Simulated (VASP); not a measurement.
# Cu (Fm-3m) in VASP: further runs, part 2 of 3

VASP 6.6.1. Earlier steps stand in the parts before.

## Step 4: Single point, RPBE

This run uses another cell than the first one, of 12.38 Å³/atom.

Contents of INCAR:

```
SYSTEM = Cu
ALGO = Normal ; EDIFF = 1E-6
ENCUT = 600 ; GGA = RP
GGA_COMPAT = .FALSE. ; ISIF = 2
ISMEAR = -1 ; LASPH = .TRUE.
LCHARG = .FALSE. ; LREAL = .FALSE.
LWAVE = .FALSE. ; NBANDS = 12
NELM = 120 ; PREC = Accurate
SIGMA = 0.05
```

Contents of KPOINTS:

```
k-points
0
G
  13 13 13
  0 0 0
```

Contents of POSCAR:

```
Cu
1.0
    0.0000000000      1.8358568652      1.8358568652
    1.8358568652      0.0000000000      1.8358568652
    1.8358568652      1.8358568652      0.0000000000
Cu
1
Direct
    0.0000000000      0.0000000000      0.0000000000
```

Potentials or basis: VASP PAW PBE potentials, release 64 (Cu).

The run is started by

```sh
cat potpaw_PBE.64/Cu/POTCAR > POTCAR
mpirun -np 1 vasp_std > vasp.out
```

OUTCAR:

```text
SYSTEM = Cu
   EDIFF = 1E-6
   ENCUT = 600
   GGA = RP
   ISIF = 2
   ISMEAR = -1
   LASPH = .TRUE.
   LREAL = .FALSE.
   NELM = 120
   PREC = Accurate

 ion  position               nearest neighbor table
   1  0.000  0.000  0.000-

  LATTYP: Found a face centered cubic cell.
 ALAT       =     3.6717137304

  Lattice vectors:

 A1 = (   0.0000000000,   1.8358568652,   1.8358568652)
 A2 = (   1.8358568652,   0.0000000000,   1.8358568652)
 A3 = (   1.8358568652,   1.8358568652,   0.0000000000)

Analysis of symmetry for initial positions (statically):
=====================================================================
 Subroutine PRICEL returns:
 Original cell was already a primitive cell.

 Routine SETGRP: Setting up the symmetry group for a
 face centered cubic supercell.

 Subroutine GETGRP returns: Found 48 space group operations
 (whereof 48 operations were pure point group operations)
 out of a pool of 48 trial point group operations.

The static configuration has the point symmetry O_h .

Analysis of symmetry for dynamics (positions and initial velocities):
=====================================================================
 Subroutine PRICEL returns:
 Original cell was already a primitive cell.

 Routine SETGRP: Setting up the symmetry group for a
 face centered cubic supercell.

 Subroutine GETGRP returns: Found 48 space group operations
 (whereof 48 operations were pure point group operations)
 out of a pool of 48 trial point group operations.

The dynamic configuration has the point symmetry O_h .

 Subroutine INISYM returns: Found 48 space group operations
 (whereof 48 operations are pure point group operations),
 and found     1 'primitive' translations

----------------------------------------------------------------------------------------

                                     Primitive cell

  volume of cell :      12.3750

  direct lattice vectors                    reciprocal lattice vectors
     0.000000000  1.835856865  1.835856865    -0.272352387  0.272352387  0.272352387
     1.835856865  0.000000000  1.835856865     0.272352387 -0.272352387  0.272352387
     1.835856865  1.835856865  0.000000000     0.272352387  0.272352387 -0.272352387

  length of vectors
     2.596293677  2.596293677  2.596293677     0.471728172  0.471728172  0.471728172

  position of ions in fractional coordinates (direct lattice)
     0.000000000  0.000000000  0.000000000

  ion indices of the primitive-cell ions
   primitive index   ion index
                 1           1

----------------------------------------------------------------------------------------

 KPOINTS: k-points

Automatic generation of k-mesh.
 Grid dimensions read from file:
 generate k-points for:   13   13   13

 Generating k-lattice:

  Cartesian coordinates                     Fractional coordinates (reciprocal lattice)
    -0.020950184  0.020950184  0.020950184     0.076923077  0.000000000  0.000000000
     0.020950184 -0.020950184  0.020950184     0.000000000  0.076923077  0.000000000
     0.020950184  0.020950184 -0.020950184     0.000000000  0.000000000  0.076923077

  Length of vectors
     0.036286782  0.036286782  0.036286782

  Shift w.r.t. Gamma in fractional coordinates (k-lattice)
     0.000000000  0.000000000  0.000000000

 Subroutine IBZKPT returns following result:
 ===========================================

 Found     84 irreducible k-points:

 Following reciprocal coordinates:
            Coordinates               Weight
  0.000000  0.000000  0.000000      1.000000
  0.076923  0.000000  0.000000      8.000000
  0.153846  0.000000  0.000000      8.000000
  0.230769  0.000000  0.000000      8.000000
  0.307692  0.000000  0.000000      8.000000
  0.384615  0.000000  0.000000      8.000000
[... 16 lines left out ...]
  0.384615  0.153846  0.000000     24.000000
  0.461538  0.153846  0.000000     24.000000
 [... further k-points ...]
   k-points           NKPTS =     84   k-points in BZ     NKDIM =     84   number of bands    NBANDS=     12
   number of dos      NEDOS =    301   number of ions     NIONS =      1
   total plane-waves  NPLWV =  13824
   dimension x,y,z NGX =    24 NGY =   24 NGZ =   24
   dimension x,y,z NGXF=    48 NGYF=   48 NGZF=   48
   ions per type =               1
   NGX,Y,Z   is equivalent  to a cutoff of  15.37, 15.37, 15.37 a.u.
   NGXF,Y,Z  is equivalent  to a cutoff of  30.74, 30.74, 30.74 a.u.
 SYSTEM =  Cu
   PREC   = accura    normal or accurate (medium, high low for compatibility)
   ISTART =      0    job   : 0-new  1-cont  2-samecut
   ICHARG =      2    charge: 1-file 2-atom 10-const
   ISPIN  =      1    spin polarized calculation?
   LNONCOLLINEAR =      F non collinear calculations
   LSORBIT =      F    spin-orbit coupling
   LASPH  =      T    aspherical Exc in radial PAW
   ENCUT  =  600.0 eV  44.10 Ry    6.64 a.u.   5.19  5.19  5.19*2*pi/ulx,y,z
   NELM   =    120;   NELMIN=  2; NELMDL= -5     # of ELM steps
   EDIFF  = 0.1E-05   stopping-criterion for ELM
   LREAL  =      F    real-space projection
   EDIFFG = 0.1E-04   stopping-criterion for IOM
   NSW    =      0    number of steps for IOM
   IBRION =     -1    ionic relax: 0-MD 1-quasi-New 2-CG
   NFREE  =      0    steps in history (QN), initial steepest desc. (CG)
   ISIF   =      2    stress and relaxation
   ISYM   =      2    0-nonsym 1-usesym 2-fastsym
   POTIM  = 0.5000    time-step for ionic-motion
   TEBEG  =    0.0;   TEEND  =   0.0 temperature during run
   PSTRESS=    0.0 pullay stress
   NELECT =      11.0000    total number of electrons
   NUPDOWN=      -1.0000    fix difference up-down
   EMIN   =  10.00;   EMAX   =-10.00  energy-range for DOS
   EFERMI =   0.00;   METHOD = LEGACY
   ISMEAR =    -1;   SIGMA  =   0.05  broadening in eV -4-tet -1-fermi 0-gaus
   EFERMI_NEDOS =   21; number of points for ismear=-14 and -15
   IALGO  =     38    algorithm
   IMIX   =      4    mixing-type and parameters
     AMIX     =   0.40;   BMIX     =  1.00
     AMIX_MAG =   1.60;   BMIX_MAG =  1.00
  volume/ion in A,a.u.               =      12.38        83.51
  Fermi-wavevector in a.u.,A,eV,Ry     =   1.574068  2.974558 33.711033  2.477691
  Thomas-Fermi vector in A             =   2.675258
   LORBIT       =      0    0 simple, 1 ext, 2 COOP (PROOUT), +10 PAW based schemes
   GGA     = RP    functional components
   LHFCALC =     F    Hartree Fock is set to
   AEXX    =    0.0000 exact exchange contribution
   IVDW    =     0    specifies the selected vdW correction
   LEPSILON=     F    determine dielectric tensor
   LRPA    =     F    only Hartree local field effects (RPA)
 non-spin polarized calculation
  energy-cutoff  :      600.00
  volume of cell :       12.38
 maximum number of plane-waves:       424
 NGX is ok and might be reduce to    24

 number of electron      11.0000002 magnetization

 Free energy of the ion-electron system (eV)
  ---------------------------------------------------
  ext. energy  EPLUGINS =         0.00000000
  ---------------------------------------------------
  free energy    TOTEN  =        -3.25689371 eV

  energy without entropy =       -3.25410726  energy(sigma->0) =       -3.25550048

 E-fermi :   7.3441     XC(G=0): -12.3206

 val. band max:        7.1535969707   @ k =   0.4615   0.2308   0.0000
 cond. band min:       7.3632917209   @ k =   0.4615   0.3077   0.0000
 fundamental gap:      0.2096947503
 Fermi energy:         7.3441068317

 k-point     1 :       0.0000    0.0000    0.0000
  band No.  band energies     occupation
      1      -1.8153      2.00000
      2       4.2877      2.00000
      3       4.2877      2.00000
      4       4.2877      2.00000
      5       5.0483      2.00000
      6       5.0483      2.00000
      7      29.3362      0.00000
      8      31.7218      0.00000
      9      31.7218      0.00000
     10      31.7218      0.00000
     11      34.1468      0.00000
     12      34.1468      0.00000

 k-point     2 :       0.0769    0.0000    0.0000
  band No.  band energies     occupation
      1      -1.6072      2.00000
      2       4.2463      2.00000
      3       4.3247      2.00000
      4       4.3247      2.00000
      5       5.0343      2.00000
      6       5.0343      2.00000
      7      27.8197      0.00000
      8      30.1439      0.00000
      9      31.1103      0.00000
     10      31.1103      0.00000
     11      35.0583      0.00000
     12      35.0583      0.00000
[... 316 lines left out ...]
 k-point    24 :       0.4615    0.1538    0.0000
  band No.  band energies     occupation
      1       2.5989      2.00000
      2       3.9633      2.00000
      3       4.3036      2.00000
      4       4.5434      2.00000
      5       5.5913      2.00000
      6       6.8503      1.99990
      7      13.0323      0.00000
      8      23.5742      0.00000
      9      24.8571      0.00000
     10      27.0153      0.00000
     11      36.5165      0.00000
     12      36.6583      0.00000

 [... further k-points ...]
[... 5 lines left out ...]
  --------------------------------------------------------------------------------------
  -------------------------------------------------------------------------------------
  Total        0.0506248      0.0506248      0.0506248      0.0000000      0.0000000      0.0000000
  in kB        6.5543138      6.5543138      6.5543138      0.0000000      0.0000000      0.0000000
  external PRESSURE =       6.5543138 kB  Pullay stress =       0.0000000 kB

 VOLUME and BASIS-vectors are now :
 -----------------------------------------------------------------------------
  energy-cutoff  :      600.00
  volume of cell :       12.38
      direct lattice vectors                 reciprocal lattice vectors
     0.000000000  1.835856865  1.835856865    -0.272352387  0.272352387  0.272352387
     1.835856865  0.000000000  1.835856865     0.272352387 -0.272352387  0.272352387
     1.835856865  1.835856865  0.000000000     0.272352387  0.272352387 -0.272352387

 POSITION                                       TOTAL-FORCE (eV/Angst)
 -----------------------------------------------------------------------------------
      0.00000      0.00000      0.00000        -0.000000     -0.000000     -0.000000
 -----------------------------------------------------------------------------------
    total drift:                               -0.000000      0.000000     -0.000000

  FREE ENERGIE OF THE ION-ELECTRON SYSTEM (eV)
  ---------------------------------------------------
  free  energy   TOTEN  =        -3.2568937095 eV

  energy  without entropy=       -3.2541072591  energy(sigma->0) =       -3.25550048
```

OSZICAR:

```text
N       E                     dE             d eps       ncg     rms          rms(c)
DAV:   1     0.469703557359E+02    0.46970E+02   -0.58950E+03  2240   0.167E+03
DAV:   2    -0.255655216704E+01   -0.49527E+02   -0.45673E+02  2076   0.214E+02
DAV:   3    -0.403284336285E+01   -0.14763E+01   -0.14662E+01  2400   0.429E+01
DAV:   4    -0.404205671365E+01   -0.92134E-02   -0.92120E-02  2296   0.295E+00
DAV:   5    -0.404214528108E+01   -0.88567E-04   -0.88567E-04  2424   0.292E-01    0.723E+00
DAV:   6    -0.361325981417E+01    0.42889E+00   -0.13321E+01  2396   0.690E+01    0.387E+00
DAV:   7    -0.326693023026E+01    0.34633E+00   -0.21860E+00  2424   0.280E+01    0.571E-01
DAV:   8    -0.325837684858E+01    0.85534E-02   -0.40648E-03  2280   0.880E-01    0.292E-01
DAV:   9    -0.325690004399E+01    0.14768E-02   -0.10179E-02  2516   0.179E+00    0.352E-02
DAV:  10    -0.325689659331E+01    0.34507E-05   -0.45771E-05  2996   0.111E-01    0.107E-02
DAV:  11    -0.325689359361E+01    0.29997E-05   -0.21931E-06  2440   0.240E-02    0.322E-04
DAV:  12    -0.325689370955E+01   -0.11594E-06   -0.23484E-08  1240   0.147E-03
   1 F= -.32568937E+01 E0= -.32555005E+01  d E =-.278645E-02
```

It took 9.7 s on 1 thread of Intel Xeon 8259CL, shared host; peak memory 0.15 GiB.

What came out:

```
Free energy            : -3.2569 eV
Pressure               : 0.7 GPa
Band gap on the k mesh : zero (an odd number of electrons rules out a gap without spin polarisation)
```

Levels at points of the mesh, in eV from the Fermi level:
```csv
k point,band 4,band 5,band 6,band 7,band 8,band 9
"(0.00, 0.00, 0.00)",-3.06,-2.30,-2.30,21.99,24.38,24.38
```

Caveat: the PAW data sets were made with another functional, which shifts forces and pressure a little.

(Part 2 of 3 ends here.)

The gap in the log of VASP goes by the Fermi energy; the results here count the filled bands.